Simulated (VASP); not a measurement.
A run of VASP 6.6.1:

INCAR

```
ALGO = Normal
EDIFF = 1E-6
ENCUT = 520
GGA = PE
GGA_COMPAT = False
ISIF = 2
ISMEAR = -1
LASPH = True
LCHARG = False
LREAL = False
LWAVE = False
NBANDS = 86
NELECT = 130.0
NELM = 120
PREC = Accurate
SIGMA = 0.01
```

The input KPOINTS:

```
Automatic mesh
0
Gamma
  1 1 1
  0.25 0.25 0.25
```

POSCAR

```
AlSi12N16
1.0
    7.6633883341      0.0000000029      0.0000000000
   -3.8316941696      6.6366889750      0.0000000000
    0.0000000000      0.0000000000      5.8522780000
Si N Al
12 16 1
Direct
    0.2340199328      0.8271043674      0.3751754965
    0.4112022719      0.2378652228      0.1274127352
    0.8255367609      0.5883703645      0.1278424435
    0.1739102321      0.4081154388      0.3744210701
    0.5923926878      0.7659134409      0.3742390578
    0.7621392892      0.1730933634      0.1267665895
    0.2376014061      0.8267721067      0.8724731113
    0.4071669339      0.2338023518      0.6251004138
    0.8256959089      0.5918757806      0.6249800556
    0.1739420425      0.4108002207      0.8716112584
    0.5879737570      0.7615455275      0.8716574289
    0.7659645204      0.1726946211      0.6242576906
    0.3335910585      0.6676800805      0.3717540524
    0.6663508176      0.3327109402      0.1299252983
    0.9706693689      0.6718737487      0.3752352781
    0.3072576279      0.9734572784      0.1240122744
    0.6631590660      0.6912082130      0.1239975783
    0.3277707176      0.2995863170      0.3754471822
    0.0280414185      0.3362601023      0.1229714535
    0.7020104873      0.0281476413      0.3738651646
    0.3329220343      0.6667562359      0.8694077843
    0.6661629489      0.3320722048      0.6277440057
    0.9715108338      0.6650610006      0.8766191450
    0.2981532755      0.9716434730      0.6254276253
    0.6714566973      0.6998293254      0.6237824560
    0.3364908626      0.3085299823      0.8751497304
    0.0290116778      0.3283344092      0.6241389831
    0.6933339147      0.0261047034      0.8754372851
   -0.0009649581     -0.0009428777      0.0052874405
```

Potentials or basis: VASP PAW PBE potentials, release 64 (Si, N, Al).

Run with:

```console
$ cat potpaw_PBE.64/Si/POTCAR potpaw_PBE.64/N/POTCAR potpaw_PBE.64/Al/POTCAR > POTCAR
$ mpirun -np 1 vasp_std > vasp.out
```

Hardware: 1 thread of Intel Xeon 8259CL (shared host).

Question: How long does it take, and how much memory?

Answer: Run time: 7.3 min on 1 thread of Intel Xeon 8259CL, on a shared host, peak memory 0.48 GiB. Counts: scf iterations 16, k points 6.
